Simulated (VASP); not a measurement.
# ZnO5 (P-6m2) in VASP: notebook

ZnO5 is run at these levels: PBE; tasks: single point, relaxation of cell and atoms.

Everything below comes from runs of VASP 6.6.1. Logs are shortened: lines on timing, memory, paths and dates and some standing lists are left out, and cuts for length are marked.

**1. The cell of the first run**

Symmetry: P-6m2, No. 187, hexagonal system. The conventional cell has a = 3.271 Å, b = 3.271 Å, c = 10.388 Å, α = 90.00°, β = 90.00°, γ = 120.00°. Zn (site symmetry -6m2) has 6 O at 2.15 Å within 2.8 Å. O (site symmetry 3m) has 1 O at 2.06 Å and 3 Zn at 2.15 Å within 2.7 Å. Within 1.7 Å of O (site symmetry 3m) lie 1 O at 1.29 Å. Within 2.6 Å of O (site symmetry -6m2) lie 6 O at 2.00 Å.

The cell was generated, and may not be a known phase.

**2. Single point, PBE, collinear spin, ferromagnetic start**

Input file INCAR:

```
SYSTEM = ZnO5
ALGO = Normal
EDIFF = 1E-6
ENCUT = 520
GGA = PE
ISIF = 2
ISMEAR = 0
ISPIN = 2
LASPH = .True.
LCHARG = .True.
LELF = .True.
LORBIT = 11
LREAL = .False.
LVHAR = .True.
LWAVE = .False.
MAGMOM = 0 1 1 1 1 1
NBANDS = 34
NELM = 150
PREC = Accurate
SIGMA = 0.1
```

Input file KPOINTS:

```
k-points
0
Gamma
  6 6 2
  0 0 0
```

Input file POSCAR:

```
ZnO5
1.0
    3.2707960678      0.0000000036      0.0000000000
   -1.6353980370      2.8325924835      0.0000000000
    0.0000000000      0.0000000000     10.3879387046
Zn O
1 5
Direct
    0.0000000000      0.0000000000      0.0000000000
    0.3333333333      0.6666666667      0.9010494539
    0.0000000000      0.0000000000      0.5623187661
    0.3333333333      0.6666666667      0.5000000000
    0.0000000000      0.0000000000      0.4376812339
    0.3333333333      0.6666666667      0.0989505461
```

Potentials or basis: VASP PAW PBE potentials, release 64 (Zn, O).

Launch:

```sh
$ cat potpaw_PBE.64/Zn/POTCAR potpaw_PBE.64/O/POTCAR > POTCAR
$ mpirun -np 1 vasp_std > vasp.out
```

OUTCAR:

```text
SYSTEM = ZnO5
   EDIFF = 1E-6
   ENCUT = 520
   GGA = PE
   ISIF = 2
   ISMEAR = 0
   ISPIN = 2
   LASPH = .True.
   LORBIT = 11
   LREAL = .False.
   NELM = 150
   PREC = Accurate

 ion  position               nearest neighbor table
   1  0.000  0.000  0.000-   2 2.15   6 2.15   2 2.15   6 2.15   2 2.15   6 2.15
   2  0.333  0.667  0.901-   1 2.15   1 2.15   1 2.15
   3  0.000  0.000  0.562-   5 1.29
   4  0.333  0.667  0.500-
   5  0.000  0.000  0.438-   3 1.29
   6  0.333  0.667  0.099-   1 2.15   1 2.15   1 2.15

  LATTYP: Found a hexagonal cell.
 ALAT       =     3.2707960678
 C/A-ratio  =     3.1759664893

  Lattice vectors:

 A1 = (   3.2707960678,   0.0000000036,   0.0000000000)
 A2 = (  -1.6353980370,   2.8325924835,   0.0000000000)
 A3 = (   0.0000000000,   0.0000000000,  10.3879387046)

Analysis of symmetry for initial positions (statically):
=====================================================================
 Subroutine PRICEL returns:
 Original cell was already a primitive cell.

 Routine SETGRP: Setting up the symmetry group for a
 hexagonal supercell.

 Subroutine GETGRP returns: Found 12 space group operations
 (whereof 12 operations were pure point group operations)
 out of a pool of 24 trial point group operations.

The static configuration has the point symmetry D_3h.

Analysis of symmetry for dynamics (positions and initial velocities):
=====================================================================
 Subroutine PRICEL returns:
 Original cell was already a primitive cell.

 Routine SETGRP: Setting up the symmetry group for a
 hexagonal supercell.

 Subroutine GETGRP returns: Found 12 space group operations
 (whereof 12 operations were pure point group operations)
 out of a pool of 24 trial point group operations.

The dynamic configuration has the point symmetry D_3h.

Analysis of structural, dynamic, and magnetic symmetry:
=====================================================================
 Subroutine PRICEL returns:
 Original cell was already a primitive cell.

 Routine SETGRP: Setting up the symmetry group for a
 hexagonal supercell.

 Subroutine GETGRP returns: Found 12 space group operations
 (whereof 12 operations were pure point group operations)
 out of a pool of 24 trial point group operations.

The overall configuration has the point symmetry D_3h.

 Subroutine INISYM returns: Found 12 space group operations
 (whereof 12 operations are pure point group operations),
 and found     1 'primitive' translations

----------------------------------------------------------------------------------------

                                     Primitive cell

  volume of cell :      96.2425

  direct lattice vectors                    reciprocal lattice vectors
     3.270796068  0.000000004  0.000000000     0.305735967  0.176516743  0.000000000
    -1.635398037  2.832592484  0.000000000    -0.000000000  0.353033486  0.000000000
     0.000000000  0.000000000 10.387938705     0.000000000  0.000000000  0.096265489

  length of vectors
     3.270796068  3.270796068 10.387938705     0.353033486  0.353033486  0.096265489

  position of ions in fractional coordinates (direct lattice)
     0.000000000  0.000000000  0.000000000
     0.333333333  0.666666667  0.901049454
     0.000000000  0.000000000  0.562318766
     0.333333333  0.666666667  0.500000000
     0.000000000  0.000000000  0.437681234
     0.333333333  0.666666667  0.098950546

  ion indices of the primitive-cell ions
   primitive index   ion index
                 1           1
                 2           2
                 3           3
                 4           4
                 5           5
                 6           6

----------------------------------------------------------------------------------------

 KPOINTS: k-points

Automatic generation of k-mesh.
 Grid dimensions read from file:
 generate k-points for:    6    6    2

 Generating k-lattice:

  Cartesian coordinates                     Fractional coordinates (reciprocal lattice)
     0.050955995  0.029419457  0.000000000     0.166666667 -0.000000000  0.000000000
    -0.000000000  0.058838914  0.000000000     0.000000000  0.166666667  0.000000000
     0.000000000  0.000000000  0.048132745     0.000000000  0.000000000  0.500000000

  Length of vectors
     0.058838914  0.058838914  0.048132745

  Shift w.r.t. Gamma in fractional coordinates (k-lattice)
     0.000000000  0.000000000  0.000000000

 Subroutine IBZKPT returns following result:
 ===========================================

 Found     14 irreducible k-points:

 Following reciprocal coordinates:
            Coordinates               Weight
  0.000000  0.000000  0.000000      1.000000
  0.166667 -0.000000  0.000000      6.000000
  0.333333 -0.000000  0.000000      6.000000
  0.500000  0.000000  0.000000      3.000000
  0.166667  0.166667  0.000000      6.000000
  0.333333  0.166667  0.000000     12.000000
  0.333333  0.333333  0.000000      2.000000
  0.000000  0.000000  0.500000      1.000000
  0.166667 -0.000000  0.500000      6.000000
  0.333333 -0.000000  0.500000      6.000000
  0.500000  0.000000  0.500000      3.000000
  0.166667  0.166667  0.500000      6.000000
  0.333333  0.166667  0.500000     12.000000
  0.333333  0.333333  0.500000      2.000000
   k-points           NKPTS =     14   k-points in BZ     NKDIM =     14   number of bands    NBANDS=     34
   number of dos      NEDOS =    301   number of ions     NIONS =      6
   total plane-waves  NPLWV =  46080
   dimension x,y,z NGX =    24 NGY =   24 NGZ =   80
   dimension x,y,z NGXF=    48 NGYF=   48 NGZF=  160
   ions per type =               1   5
   NGX,Y,Z   is equivalent  to a cutoff of  12.20, 12.20, 12.80 a.u.
   NGXF,Y,Z  is equivalent  to a cutoff of  24.40, 24.40, 25.61 a.u.
 SYSTEM =  ZnO5
   PREC   = accura    normal or accurate (medium, high low for compatibility)
   ISTART =      0    job   : 0-new  1-cont  2-samecut
   ICHARG =      2    charge: 1-file 2-atom 10-const
   ISPIN  =      2    spin polarized calculation?
   LNONCOLLINEAR =      F non collinear calculations
   LSORBIT =      F    spin-orbit coupling
   LASPH  =      T    aspherical Exc in radial PAW
   ENCUT  =  520.0 eV  38.22 Ry    6.18 a.u.   6.08  6.08 19.31*2*pi/ulx,y,z
   NELM   =    150;   NELMIN=  2; NELMDL= -5     # of ELM steps
   EDIFF  = 0.1E-05   stopping-criterion for ELM
   LREAL  =      F    real-space projection
[... 7 lines left out ...]
   TEBEG  =    0.0;   TEEND  =   0.0 temperature during run
   PSTRESS=    0.0 pullay stress
   NELECT =      42.0000    total number of electrons
   NUPDOWN=      -1.0000    fix difference up-down
   EMIN   =  10.00;   EMAX   =-10.00  energy-range for DOS
   EFERMI =   0.00;   METHOD = LEGACY
   ISMEAR =     0;   SIGMA  =   0.10  broadening in eV -4-tet -1-fermi 0-gaus
   EFERMI_NEDOS =   21; number of points for ismear=-14 and -15
   IALGO  =     38    algorithm
   IMIX   =      4    mixing-type and parameters
     AMIX     =   0.40;   BMIX     =  1.00
     AMIX_MAG =   1.60;   BMIX_MAG =  1.00
  volume/ion in A,a.u.               =      16.04       108.25
  Fermi-wavevector in a.u.,A,eV,Ry     =   1.241754  2.346575 20.979549  1.541953
  Thomas-Fermi vector in A             =   2.376138
   LORBIT       =     11    0 simple, 1 ext, 2 COOP (PROOUT), +10 PAW based schemes
   GGA     = PE    functional components
   LHFCALC =     F    Hartree Fock is set to
   AEXX    =    0.0000 exact exchange contribution
   IVDW    =     0    specifies the selected vdW correction
   LEPSILON=     F    determine dielectric tensor
   LRPA    =     F    only Hartree local field effects (RPA)
 spin polarized calculation
 Gauss-broadening in eV      SIGMA  =   0.10
  energy-cutoff  :      520.00
  volume of cell :       96.24
 maximum number of plane-waves:      2604
   NGX = 13   NGY = 13   NGZ = 39

 number of electron      42.0000032 magnetization       3.1675208

 Free energy of the ion-electron system (eV)
  ---------------------------------------------------
  ext. energy  EPLUGINS =         0.00000000
  ---------------------------------------------------
  free energy    TOTEN  =       -21.22713954 eV

  energy without entropy =      -21.18927793  energy(sigma->0) =      -21.20820873

 E-fermi :  -1.6393     XC(G=0):  -8.0089

 val. band max:       -1.6434668266   @ k =   0.1667  -0.0000   0.5000
 cond. band min:      -1.5896468323   @ k =   0.3333   0.1667   0.5000
 fundamental gap:      0.0538199943
 Fermi energy:        -1.6392561361

 spin component 1

 k-point     1 :       0.0000    0.0000    0.0000
  band No.  band energies     occupation
      1     -28.3918      1.00000
      2     -19.6792      1.00000
      3     -19.5820      1.00000
      4     -17.4891      1.00000
      5     -17.3932      1.00000
      6      -9.8002      1.00000
[... 493 lines left out ...]
     32      10.8125      0.00000
     33      11.0966      0.00000
 Fermi energy:        -1.6392561361

 spin component 2

 k-point     1 :       0.0000    0.0000    0.0000
  band No.  band energies     occupation
      1     -27.1176      1.00000
      2     -19.7244      1.00000
      3     -17.6398      1.00000
      4     -16.8784      1.00000
      5     -15.8747      1.00000
      6      -8.4894      1.00000
[... 493 lines left out ...]
     32      10.8936      0.00000
     33      11.2126      0.00000
 [bands above 33 left out]

------------------------ aborting loop because EDIFF is reached ----------------------------------------

  FORCE on cell =-STRESS in cart. coord.  units (eV):
  Direction    XX          YY          ZZ          XY          YZ          ZX
  --------------------------------------------------------------------------------------
  -------------------------------------------------------------------------------------
  Total        6.5334858      6.5334858     -4.3929979      0.0000000      0.0000000      0.0000000
  in kB      108.7648570    108.7648570    -73.1315253      0.0000000      0.0000000      0.0000000
  external PRESSURE =      48.1327296 kB  Pullay stress =       0.0000000 kB

 VOLUME and BASIS-vectors are now :
 -----------------------------------------------------------------------------
  energy-cutoff  :      520.00
  volume of cell :       96.24
      direct lattice vectors                 reciprocal lattice vectors
     3.270796068  0.000000004  0.000000000     0.305735967  0.176516743  0.000000000
    -1.635398037  2.832592484  0.000000000    -0.000000000  0.353033486  0.000000000
     0.000000000  0.000000000 10.387938705     0.000000000  0.000000000  0.096265489

 POSITION                                       TOTAL-FORCE (eV/Angst)
 -----------------------------------------------------------------------------------
      0.00000      0.00000      0.00000         0.000000      0.000000      0.000000
     -0.00000      1.88839      9.36005        -0.000000      0.000000      2.438514
      0.00000      0.00000      5.84133        -0.000000     -0.000000      0.568264
     -0.00000      1.88839      5.19397        -0.000000      0.000000      0.000000
      0.00000      0.00000      4.54661        -0.000000     -0.000000     -0.568264
     -0.00000      1.88839      1.02789         0.000000     -0.000000     -2.438514
 -----------------------------------------------------------------------------------
    total drift:                                0.000001     -0.000000     -0.000000

  FREE ENERGIE OF THE ION-ELECTRON SYSTEM (eV)
  ---------------------------------------------------
  free  energy   TOTEN  =       -21.2271395362 eV

  energy  without entropy=      -21.1892779318  energy(sigma->0) =      -21.20820873

 total charge

# of ion       s       p       d       tot
------------------------------------------
    1        0.376   0.362   9.869  10.607
    2        1.598   3.178   0.000   4.777
    3        1.633   3.191   0.000   4.823
    4        1.662   3.009   0.000   4.671
    5        1.633   3.191   0.000   4.823
    6        1.598   3.178   0.000   4.777
--------------------------------------------------
tot          8.500  16.110   9.869  34.478

 magnetization (x)

# of ion       s       p       d       tot
------------------------------------------
    1        0.003   0.003  -0.005   0.001
    2       -0.001  -0.073   0.000  -0.075
    3        0.017   0.731   0.000   0.747
    4        0.016   1.412   0.000   1.427
    5        0.017   0.731   0.000   0.747
    6       -0.001  -0.073   0.000  -0.075
--------------------------------------------------
tot          0.050   2.729  -0.005   2.774
```

Run time: 9 min. Hardware: 1 thread of Intel Xeon Platinum 8488C (Sapphire Rapids), shared host; peak memory 0.28 GiB.

What came out:

| Property | Result |
| --- | --- |
| Free energy | -21.2271 eV |
| Pressure | 4.8 GPa |
| Largest force | 2.439 eV/Å |
| Net moment | 3.17 μB per cell |
| Site moments | Zn +0.00; O -0.07, +0.75, +1.43 (each value once) μB |
| Valence electrons inside the program's atomic spheres | Zn 10.61; O 4.78, 4.82, 4.67 (each value once) |

Forces on the atoms (eV/Å):
```
Zn   0.000  0.000  0.000
O    0.000  0.000  2.439
O    0.000  0.000  0.568
O    0.000  0.000  0.000
O    0.000  0.000 -0.568
O    0.000  0.000 -2.439
```

Caveat: the k points lie up to 0.37 Å⁻¹ apart; forces of over 1 eV/Å act on the atoms, so gaps and moduli don't describe the material at rest.

**3. Relaxation of cell and atoms, PBE, collinear spin, ferromagnetic start**

This run uses another cell than the first one, of 12.29 Å³/atom.

Input file INCAR:

```
  PREC = Accurate
  ENCUT = 600
  EDIFF = 1E-7
  ISMEAR = 0
  SIGMA = 0.1
  LREAL = F
  LASPH = T
  NELM = 150
  ALGO = Normal
  ISIF = 3
  LWAVE = F
  LCHARG = F
  ISPIN = 2
  MAGMOM = 0 1 1 1 1 1
  LORBIT = 11
  GGA = PE
  IBRION = 2
  NSW = 90
  EDIFFG = -0.04
```

Input file KPOINTS:

```
regular mesh
0
Gamma
  6 6 2
```

Input file POSCAR:

```
ZnO5
1.0
    2.6005503700      0.0000000000      0.0000000000
   -1.3002751900      2.2521426900      0.0000000000
    0.0000000000      0.0000000000     12.5893579600
Zn O
1 5
Direct
    0.0000000000      0.0000000000      0.0000000000
    0.3333333300      0.6666666700      0.8205980100
    0.0000000000      0.0000000000      0.6637480300
    0.3333333300      0.6666666700      0.5000000000
    0.0000000000      0.0000000000      0.3362519700
    0.3333333300      0.6666666700      0.1794019900
```

Potentials or basis: VASP PAW PBE potentials, release 64 (Zn, O).

Launch:

```sh
$ cat potpaw_PBE.64/Zn/POTCAR potpaw_PBE.64/O/POTCAR > POTCAR
$ mpirun -np 1 vasp_std > vasp.out
```

Run time: 36 min. Hardware: 1 thread of Intel Xeon Platinum 8488C (Sapphire Rapids), shared host; peak memory 0.33 GiB.

The run converged. Its results:

```
Free energy                                           : -19.3828 eV
Relaxed volume                                        : 9.63 Å³/atom
Relaxed cell                                          : a = 2.894 Å, b = 2.894 Å, c = 7.972 Å, α = 90.00°, β = 90.00°, γ = 120.00°
Space group after relaxing (to 0.1 Å)                 : P-6m2 (No. 187)
Energy gained by relaxing                             : 664.2 meV/atom
Ionic steps                                           : 25
Pressure after relaxing                               : 0.2 GPa
Largest force after relaxing                          : 0.033 eV/Å
Band gap on the k mesh                                : zero (filled and empty bands overlap)
Net moment                                            : 0.00 μB per cell
Valence electrons inside the program's atomic spheres : Zn 10.87; O 4.83, 4.58, 4.52 (each value once)
```

Forces in eV/Å, atoms in the order of the input:
```
Zn   0.000  0.000  0.000
O    0.000  0.000 -0.033
O    0.000  0.000  0.017
O    0.000  0.000  0.000
O    0.000  0.000 -0.017
O    0.000  0.000  0.033
```

Stress tensor (GPa, compression positive):
```
0.12 0.00 0.00
0.00 0.12 0.00
0.00 0.00 0.22
```

Step by step:
| step | energy change (eV) | largest force (eV/Å) | pressure (GPa) | volume (Å³) |
| --- | --- | --- | --- | --- |
| 1 | 0.0000 | 0.9518 | -4.14 | 73.73 |
| 2 | -0.2255 | 1.0731 | -2.09 | 70.38 |
| 3 | -1.1908 | 2.2722 | 5.95 | 60.70 |
| 4 | -0.2813 | 4.1458 | 74.78 | 43.07 |
| 5 | -0.3223 | 1.5171 | -4.24 | 57.17 |
| 6 | -1.4156 | 2.0915 | 16.08 | 49.94 |
| 7 | -1.4675 | 1.9701 | 26.52 | 48.01 |
| 8 | -1.4671 | 2.0174 | 22.18 | 48.75 |
| 9 | -1.5071 | 1.9846 | 23.98 | 48.47 |
| 10 | -1.5848 | 1.8809 | 30.01 | 47.62 |
| 11 | -1.4971 | 2.0727 | 45.22 | 45.90 |
| 12 | -1.5975 | 1.8247 | 33.12 | 47.22 |
| 13 | -1.6996 | 1.7844 | 32.19 | 47.41 |
| 14 | -1.9905 | 1.6726 | 29.64 | 47.97 |
| 15 | -2.5002 | 1.3991 | 25.13 | 49.07 |
| 16 | -3.2672 | 0.9464 | 18.10 | 51.22 |
| 17 | -3.8653 | 0.8531 | 10.03 | 55.21 |
| 18 | -3.8646 | 0.8417 | 9.48 | 55.64 |
| 19 | -3.9434 | 0.4875 | 5.12 | 56.71 |
| 20 | -3.9827 | 0.0527 | -0.51 | 58.30 |
| 21 | -3.9828 | 0.0652 | -0.29 | 58.23 |
| 22 | -3.9828 | 0.0746 | -0.12 | 58.17 |
| 23 | -3.9832 | 0.0691 | -0.09 | 58.14 |
| 24 | -3.9841 | 0.0558 | -0.02 | 58.03 |
| 25 | -3.9850 | 0.0331 | 0.15 | 57.81 |

Final structure:
```yaml
crystal:
  lattice:
    - [2.89361, 0.00000, 0.00000]
    - [-1.44680, 2.50594, 0.00000]
    - [0.00000, 0.00000, 7.97219]
  atoms:
    - { symbol: Zn, position: [0.00000, 0.00000, 0.00000] }
    - { symbol: O, position: [0.33333, 0.66667, 0.85698] }
    - { symbol: O, position: [0.00000, 0.00000, 0.64722] }
    - { symbol: O, position: [0.33333, 0.66667, 0.50000] }
    - { symbol: O, position: [0.00000, 0.00000, 0.35278] }
    - { symbol: O, position: [0.33333, 0.66667, 0.14302] }
```

Levels at points of the mesh, in eV from the Fermi level:
Spin up:
| k point | band 17 | band 18 | band 19 | band 20 | band 21 | band 22 | band 23 | band 24 | band 25 | band 26 |
| --- | --- | --- | --- | --- | --- | --- | --- | --- | --- | --- |
| (0.00, 0.00, 0.00) | -0.79 | -0.79 | -0.52 | -0.52 | 0.02 | 0.02 | 0.29 | 0.29 | 1.25 | 4.90 |
| (0.50, 0.00, 0.00) | -1.92 | -1.42 | -1.33 | -0.86 | 0.23 | 0.62 | 0.85 | 1.04 | 1.06 | 8.61 |
| (0.00, 0.00, 0.50) | -0.89 | -0.27 | -0.27 | -0.17 | -0.17 | 0.19 | 0.33 | 0.33 | 0.49 | 5.01 |
| (0.50, 0.00, 0.50) | -2.20 | -1.25 | -0.73 | -0.40 | -0.28 | -0.25 | 0.86 | 1.17 | 1.34 | 8.61 |
Spin down:
```tsv
k point	band 17	band 18	band 19	band 20	band 21	band 22	band 23	band 24	band 25	band 26
(0.00, 0.00, 0.00)	-0.79	-0.79	-0.52	-0.52	0.02	0.02	0.29	0.29	1.25	4.90
(0.50, 0.00, 0.00)	-1.92	-1.42	-1.33	-0.86	0.23	0.62	0.85	1.04	1.06	8.61
(0.00, 0.00, 0.50)	-0.89	-0.27	-0.27	-0.17	-0.17	0.19	0.33	0.33	0.49	5.01
(0.50, 0.00, 0.50)	-2.20	-1.25	-0.73	-0.40	-0.29	-0.25	0.86	1.17	1.34	8.61
```

Caveat: the k points lie up to 0.42 Å⁻¹ apart in the final cell; the volume moved by over 15 % at a fixed basis, so the end points are rough; semilocal functionals underestimate gaps, and a narrow one can read as zero.

The gap in the log of VASP goes by the Fermi energy; the results here count the filled bands.